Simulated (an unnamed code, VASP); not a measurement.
One calculation of TePt, two programs

```
Pt Te
1.0
     1.98157    1.14406    6.66103
    -1.98157    1.14406    6.66103
     0.00000   -2.28812    6.66103
Pt Te
2 2
Direct
  0.12634 0.13698 0.12194
  0.85946 0.88660 0.86838
  0.40562 0.39882 0.40234
  0.59421 0.59596 0.59999
```

Change from the starting cell: atoms moved at random, drawn with an rms of 0.05 Å.

Alike in both runs: task single point; functional PBEsol; k mesh 8 × 8 × 8; occupations fermi-dirac, width 0.05 eV; no spin polarisation.

|  | VASP | unnamed code |
| --- | --- | --- |
| version | VASP 6.6.1 | unnamed code |
| potentials or method | VASP PAW PBE potentials, release 64 (Pt, Te) | unnamed-code PAW |
| plane-wave cutoff (eV) | 520 | 420 |
| valence electrons in the cell | 32 | 68 |

VASP gave:

```
gap on the k mesh at the Fermi level (eV)                     : none
pressure (GPa)                                                : 0.5
traceless stress, the component that is largest in VASP (GPa) : -0.43
rms of the force components (eV/Å)                            : 0.400
```

Problem. What did the unnamed code give for the same quantities?

Solution. gap on the k mesh at the Fermi level (eV): none; pressure (GPa): 0.6; traceless stress, the component that is largest in VASP (GPa): -0.46; rms of the force components (eV/Å): 0.401.

VASP's potentials were made for PBE, not for PBEsol. Atom by atom the forces differ by 0.003 eV/Å (rms over components). A gap of «none» marks a metal or a gap that the smearing closes. VASP's potentials hold 32 valence electrons a cell and the unnamed code's 68, so a difference there can come from the potentials and not from the codes.

Spin-orbit coupling is off throughout.

Run times:

|  | VASP | unnamed code |
| --- | --- | --- |
| wall time | not given | 60 s |
| run on | 1 core | 1 thread |
| processor | Intel Xeon Platinum 8259CL (Skylake/Cascade Lake) | Intel Xeon at 2.3 GHz |
| launch command | `mpirun -np 1 vasp_std > vasp.out` | `dft run input.yaml --threads 1 --pin off --max-ram 3584MiB --backend cpu --events-out ev --progress --plain --runs-dir out` |

Each time is that of a single run on a shared host, so it is rough. A time includes anything else that the run computed. The unnamed code was a development build.
